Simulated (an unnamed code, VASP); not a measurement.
# Pd4Pt in VASP and in the unnamed code

```xyz
5
Lattice="5.9900 0.0000 0.0000 0.0000 5.9900 0.0000 0.0000 0.0000 2.5946" Properties=species:S:1:pos:R:3 pbc="T T T"
Pd    1.7703    0.0000    0.0000
Pd    4.2197    0.0000    0.0000
Pd    0.0000    1.7703    0.0000
Pd    0.0000    4.2197    0.0000
Pt    2.9950    2.9950    1.2973
```

Alike in both runs: functional PBE; k mesh 4 × 4 × 5; occupations gaussian, width 0.2 eV; no spin polarisation.

The unnamed code relaxed the structure, and its values are those at the end. VASP's run is a single point on that final structure, the one shown.

```csv
,VASP,unnamed code
version,VASP 6.6.1,unnamed code
potentials or method,"VASP PAW PBE potentials, release 64 (Pd, Pt)","scalar-relativistic, plane waves, PAW"
plane-wave cutoff (eV),520,420
valence electrons in the cell,50,90
```

```csv
,VASP,unnamed code,unnamed code less VASP
gap on the k mesh at the Fermi level (eV),none,none,-
pressure (GPa),-0.4,0.0,+0.39
rms of the force components (eV/Å),0.000,0.004,+0.0037
```

A gap of «none» marks a metal or a gap that the smearing closes. VASP's potentials hold 50 valence electrons a cell and the unnamed code's 90, so a difference there can come from the potentials and not from the codes.

The k mesh is coarse, so the values compare programs but aren't converged. Neither program's run includes spin-orbit coupling.

Run times:

- unnamed code: 46 s of wall time on 1 thread of an Intel Xeon Platinum 8488C (Sapphire Rapids), started by `dft run input.yaml --threads 1 --pin off --max-ram 2560MiB --backend cpu --events-out ev --progress --plain --runs-dir out`.

Each run was timed once on a shared host, so it is rough. The unnamed code's time covers its whole relaxation, of 13 steps. The unnamed code was a development build. These times show the scale of the cost.
